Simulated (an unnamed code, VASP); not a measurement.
SiC3 in VASP and in the unnamed code

Contents of INCAR:

```
SYSTEM = SiC3
PREC = Accurate ; ENCUT = 600
EDIFF = 1E-7 ; ISMEAR = 0
SIGMA = 0.1 ; LREAL = .False.
LASPH = .True. ; NELM = 60
ALGO = Normal ; ISIF = 3
LWAVE = .False. ; LCHARG = .False.
GGA = PE ; IBRION = 2
NSW = 90 ; EDIFFG = -0.04
```

KPOINTS

```
Automatic mesh
0
Gamma
  6 6 2
  0 0 0
```

POSCAR

```
SiC3
1.0
    2.6667169800      0.0000000000      0.0000000000
    0.0000000000      2.6667169800      0.0000000000
    0.0000000000      0.0000000000      7.5426146400
Si C
1 3
Direct
    0.0000000000      0.0000000000      0.5000000000
    0.0000000000      0.0000000000      0.0000000000
    0.5000000000      0.5000000000      0.7500000000
    0.5000000000      0.5000000000      0.2500000000
```

Input for the unnamed code:

```yaml
crystal:
  lattice:
    - [2.66671698, 0.0, 0.0]
    - [0.0, 2.66671698, 0.0]
    - [0.0, 0.0, 7.54261464]
  atoms:
    - { symbol: Si, position: [0.0, 0.0, 0.5] }
    - { symbol: C, position: [0.0, 0.0, 0.0] }
    - { symbol: C, position: [0.5, 0.5, 0.75] }
    - { symbol: C, position: [0.5, 0.5, 0.25] }
basis:
  ecutwfc: 420
kpoints:
  mp_grid: { grid: [6, 6, 2] }
hamiltonian:
  xc: pbe
scf:
  occupations: { method: gaussian, width: 0.1 }
  lower_state_search: "off"
output:
  forces: true
  stress: true
  eigenvalues: true
relax:
  adjacent_minimum: "off"
  f_tol: 0.04
  max_steps: 70
  cell: { stress_tol: 0.4 }
```

Alike in both runs: task relaxation of cell and atoms; functional PBE; k mesh 6 × 6 × 2; occupations gaussian, width 0.1 eV; no spin polarisation.

|  | VASP | unnamed code |
| --- | --- | --- |
| version | VASP 6.6.1 | unnamed code |
| potentials or method | VASP PAW PBE potentials, release 64 (Si, C), cutoff 600 eV | scalar-relativistic, plane waves, PAW |
| valence electrons in the cell | 16 | 16 |

|  | VASP | unnamed code | unnamed code less VASP |
| --- | --- | --- | --- |
| gap on the k mesh at the Fermi level, each at its own relaxed structure (eV) | none | none | - |
| relaxed volume (Å³/atom) | 9.61 | 9.93 | +0.324 |
| relaxed length of the cell vector where the two differ most in proportion (Å) | 3.973 | 3.390 | -0.5835 |

A gap of «none» marks a metal or a gap that the smearing closes. One of these differences is far larger than is usual between the two programs; its cause wasn't traced.

The k mesh is coarse, so the values compare programs but aren't converged. Noted on VASP's run: the volume moved by over 15 %.

Run times:

|  | VASP | unnamed code |
| --- | --- | --- |
| wall time | not given | 33 s |
| run on | 1 core | 1 thread |
| processor | Intel Xeon 8259CL | Intel Xeon at 2.7 GHz |
| launch command | `mpirun -np 1 vasp_std > vasp.out` | `dft run input.yaml --threads 1 --pin off --max-ram 2560MiB --backend cpu --events-out ev --progress --plain --runs-dir out` |

Each time is that of a single run on a host shared with other jobs, which can slow it. The unnamed code's time covers its whole relaxation, of 29 steps. The unnamed code was a development build. These times show the scale of the cost.
